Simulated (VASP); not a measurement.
Here is a VASP 6.6.1 calculation.

INCAR

```
SYSTEM = Ti3Ag
  ALGO = Normal
  EDIFF = 1E-6
  ENCUT = 500
  GGA = CA
  GGA_COMPAT = .FALSE.
  ISIF = 2
  ISMEAR = -1
  LASPH = .TRUE.
  LCHARG = .FALSE.
  LREAL = .FALSE.
  LWAVE = .FALSE.
  NBANDS = 32
  NELM = 120
  PREC = Accurate
  SIGMA = 0.1
```

The input KPOINTS:

```
k-points
0
G
  6 6 6
  0 0 0
```

File POSCAR:

```
Ti3Ag
1.0
    3.8389404107      0.0000000000      0.0000000000
    0.0000000000      3.8389404107      0.0000000000
    0.0000000000      0.0000000000      3.8389404107
Ag Ti
1 3
Direct
    0.0000000000      0.0000000000      0.0000000000
    0.0000000000      0.5000000000      0.5000000000
    0.5000000000      0.0000000000      0.5000000000
    0.5000000000      0.5000000000      0.0000000000
```

Potentials or basis: VASP PAW LDA potentials, release 64 (Ag, Ti_sv).

The run is started by

```sh
$ cat potpaw_LDA.64/Ag/POTCAR potpaw_LDA.64/Ti_sv/POTCAR > POTCAR
$ mpirun -np 1 vasp_std > vasp.out
```

Problem. Estimate the band gap on the k mesh.

Solution. Zero (an odd number of electrons rules out a gap without spin polarisation).

Problem. Estimate the pressure.

Solution. 19.9 GPa.

Caveat: the cell stands under pressure.

The LDA single point behind this (4 atoms in its input) took 14 s (wall time) on one MPI rank of Intel Xeon 8481C. The host was shared with other jobs.
